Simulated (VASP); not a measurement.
A run of VASP 6.6.1:

Contents of INCAR:

```
SYSTEM = MgAl15N15
  ALGO = Normal
  EDIFF = 1E-6
  ENCUT = 520
  GGA = PE
  GGA_COMPAT = .FALSE.
  ISIF = 2
  ISMEAR = -1
  LASPH = .TRUE.
  LCHARG = .TRUE.
  LELF = .TRUE.
  LREAL = Auto
  LVHAR = .TRUE.
  LWAVE = .FALSE.
  NBANDS = 82
  NELM = 120
  PREC = Accurate
  SIGMA = 0.01
```

The input KPOINTS:

```
k-points
0
G
  1 1 1
  0 0 0
```

File POSCAR:

```
MgAl15N15
1.0
    6.2595139100      0.0000000600      0.0000000000
   -3.1297570100      5.4208980300      0.0000000000
    0.0000000000      0.0000000000     10.0348065900
Al Mg N
15 1 15
Direct
    0.3321382127      0.1680918872      0.2309008130
    0.3338809969      0.1663735372      0.7532085379
    0.1655163172      0.3347198158      0.9918324694
    0.3353850355      0.6693034917      0.2472109430
    0.1679040751      0.8289965915      0.4997076879
    0.3347911983      0.6670208441      0.7512048122
    0.1655981397      0.8316389582      0.9978038849
    0.8309097507      0.1648422356      0.2472100461
    0.6712562470      0.3323567331      0.4997219383
    0.8332260019      0.1654530200      0.7512005271
    0.6686063523      0.3346425168      0.9977979057
    0.8323461312      0.6678854555      0.2481869459
    0.6642768939      0.8359570564      0.4976501495
    0.8330726584      0.6671776392      0.7465468251
    0.6669978177      0.8332362894      0.9986040000
    0.1710213992      0.3291657544      0.5005930064
    0.1652546241      0.3349712502      0.1889368752
    0.3351902248      0.1650514315      0.9472297164
    0.1676676526      0.3325801334      0.7155883809
    0.3431055269      0.6852739083      0.4360949024
    0.1645154434      0.8336323548      0.1905346140
    0.3346019512      0.6706337142      0.9442828733
    0.1688470470      0.8353106745      0.6913775505
    0.8148630713      0.1570903836      0.4360859336
    0.6665988291      0.3357201980      0.1905216591
    0.8296085590      0.1656308503      0.9442793855
    0.6649470497      0.3314063371      0.6913784474
    0.8321855292      0.6680588585      0.4425343887
    0.6679560182      0.8322665239      0.1896844730
    0.8342973544      0.6659494294      0.9395898083
    0.6665245537      0.8337266141      0.6915805440
```

Potentials or basis: VASP PAW PBE potentials, release 64 (Al, Mg, N).

The run is started by

```sh
$ cat potpaw_PBE.64/Al/POTCAR potpaw_PBE.64/Mg/POTCAR potpaw_PBE.64/N/POTCAR > POTCAR
$ mpirun -np 1 vasp_gam > vasp.out
```

Hardware: 1 thread of Intel(R) Xeon(R) Platinum 8259CL CPU @ 2.50GHz (Skylake/Cascade Lake) (shared host).

Problem. Estimate the wall time of this run.

Solution. Wall time 78 s on 1 thread of Intel(R) Xeon(R) Platinum 8259CL CPU @ 2.50GHz (Skylake/Cascade Lake) (shared host), peak memory 0.41 GiB. Counts: scf iterations 17, k points 1.
